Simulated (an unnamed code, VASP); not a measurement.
## SiGe2N4: VASP beside the unnamed code

File POSCAR:

```
SiGe2N4
1.0
    7.8933402361      0.0000000000      0.0012397779
    0.0000000000      3.0197443835      0.0000000000
   -3.9455959155      0.0000000000      6.8418009599
Ge Si N
4 2 8
Direct
    0.6000601113      0.5000000000      0.8298296920
    0.2265423422      0.5000000000      0.4018463793
    0.1675180074      0.5000000000      0.7649326302
    0.4125327042      0.0000000000      0.1746148669
    0.8259407290      0.0000000000      0.2367123064
    0.7655634564      0.0000000000      0.5903264163
    0.3334958122      0.5000000000      0.6668900683
    0.6772019315      0.0000000000      0.3404503243
    0.6985672380      0.5000000000      0.6583879037
    0.6823555016      0.0000000000      0.9825700738
    0.0180365270      0.0000000000      0.7001236294
    0.9586604042      0.5000000000      0.3015817194
    0.2952570260      0.0000000000      0.3236952139
    0.3382682089      0.5000000000      0.0280387763
```

INCAR.step1

```
SYSTEM = SiGe2N4
PREC     = Accurate       ! precision mode
ENCUT    = 520            ! plane-wave cutoff, eV
EDIFF    = 1E-5           ! SCF threshold, eV
ISMEAR   = 0              ! smearing method
SIGMA    = 0.01           ! smearing width, eV
LREAL    = .FALSE.        ! projectors in reciprocal space
LASPH    = .TRUE.         ! aspherical terms in the spheres
NELM     = 80             ! most SCF steps
ALGO     = Normal         ! electronic algorithm
ISIF     = 2              ! what is computed and relaxed
LWAVE    = .TRUE.         ! write WAVECAR
LCHARG   = .FALSE.        ! write CHGCAR
GGA      = PE             ! functional
NBANDS   = 65             ! bands
KPAR     = 8
```

INCAR.step2

```
SYSTEM = SiGe2N4
PREC     = Accurate       ! precision mode
ENCUT    = 520            ! plane-wave cutoff, eV
EDIFF    = 1E-6           ! SCF threshold, eV
ISMEAR   = 0              ! smearing method
SIGMA    = 0.01           ! smearing width, eV
LREAL    = .FALSE.        ! projectors in reciprocal space
LASPH    = .TRUE.         ! aspherical terms in the spheres
NELM     = 80             ! most SCF steps
ALGO     = Normal         ! electronic algorithm
ISIF     = 2              ! what is computed and relaxed
LWAVE    = .FALSE.        ! write WAVECAR
LCHARG   = .FALSE.        ! write CHGCAR
GGA      = PE             ! functional
LHFCALC  = .TRUE.         ! exact exchange
AEXX     = 0.25           ! exact-exchange fraction
PRECFOCK = Fast         
ISTART   = 1            
NBANDS   = 65             ! bands
KPAR     = 8
```

Contents of KPOINTS:

```
regular mesh
0
G
  2 6 2
  0 0 0
```

Input for the unnamed code:

```yaml
crystal:
  lattice:
    - [7.8933402361, 0.0, 0.0012397779]
    - [0.0, 3.0197443835, 0.0]
    - [-3.9455959155, 0.0, 6.8418009599]
  atoms:
    - { symbol: Ge, position: [0.6000601113, 0.5, 0.829829692] }
    - { symbol: Si, position: [0.825940729, 0.0, 0.2367123064] }
    - { symbol: Si, position: [0.7655634564, 0.0, 0.5903264163] }
    - { symbol: Ge, position: [0.2265423422, 0.5, 0.4018463793] }
    - { symbol: Ge, position: [0.1675180074, 0.5, 0.7649326302] }
    - { symbol: Ge, position: [0.4125327042, 0.0, 0.1746148669] }
    - { symbol: "N", position: [0.3334958122, 0.5, 0.6668900683] }
    - { symbol: "N", position: [0.6772019315, 0.0, 0.3404503243] }
    - { symbol: "N", position: [0.698567238, 0.5, 0.6583879037] }
    - { symbol: "N", position: [0.6823555016, 0.0, 0.9825700738] }
    - { symbol: "N", position: [0.018036527, 0.0, 0.7001236294] }
    - { symbol: "N", position: [0.9586604042, 0.5, 0.3015817194] }
    - { symbol: "N", position: [0.295257026, 0.0, 0.3236952139] }
    - { symbol: "N", position: [0.3382682089, 0.5, 0.0280387763] }
kpoints:
  mp_grid: { grid: [2, 6, 2] }
  band_path:
    path:
      - [0.0, 0.0, 0.0]
      - [0.0, 0.5, 0.0]
      - [0.0, 0.5, 0.5]
      - [0.0, 0.0, 0.5]
      - [-0.5, 0.0, 0.5]
      - [-0.5, 0.5, 0.5]
      - [-0.5, 0.5, 0.0]
      - [-0.5, 0.0, 0.0]
      - [0.453125, 0.0, -0.458333]
    npoints: 1
hamiltonian:
  xc: pbe0
scf:
  occupations: { method: fixed }
  n_extra_bands: 7
output:
  forces: true
  stress: true
  eigenvalues: true
  write_density: true
  write_potential: true
  elf: true
  volumetric_format: npy
```

Alike in both runs: task single point; functional PBE0; k mesh 2 × 6 × 2; no spin polarisation.

|  | VASP | unnamed code |
| --- | --- | --- |
| version | VASP 6.6.1 | unnamed code |
| potentials or method | VASP PAW PBE potentials, release 64 (Ge_d, Si, N) | plane waves, PAW |
| plane-wave cutoff (eV) | 520 | 420 |
| occupations | gaussian, width 0.01 eV | fixed |
| valence electrons in the cell | 104 | 104 |

```tsv
	VASP	unnamed code	unnamed code less VASP
gap on the k mesh at the Fermi level (eV)	5.25	5.21	-0.043
pressure (GPa)	-1.5	-0.8	+0.68
rms of the force components (eV/Å)	0.030	0.023	-0.0074
```

The unnamed code's warnings: stress exchange threshold loose, stress scf threshold loose.

The k mesh is coarse, so the values compare programs but aren't converged.

Time and hardware:

- unnamed code: 63 s of wall time on 1 NVIDIA H100 GPU, with 2 threads of an AMD EPYC 7R13 (Zen 3).

Each run was timed once on a shared host, so it is rough. A time includes anything else that the run computed. The unnamed code was a development build. These times show the scale of the cost.
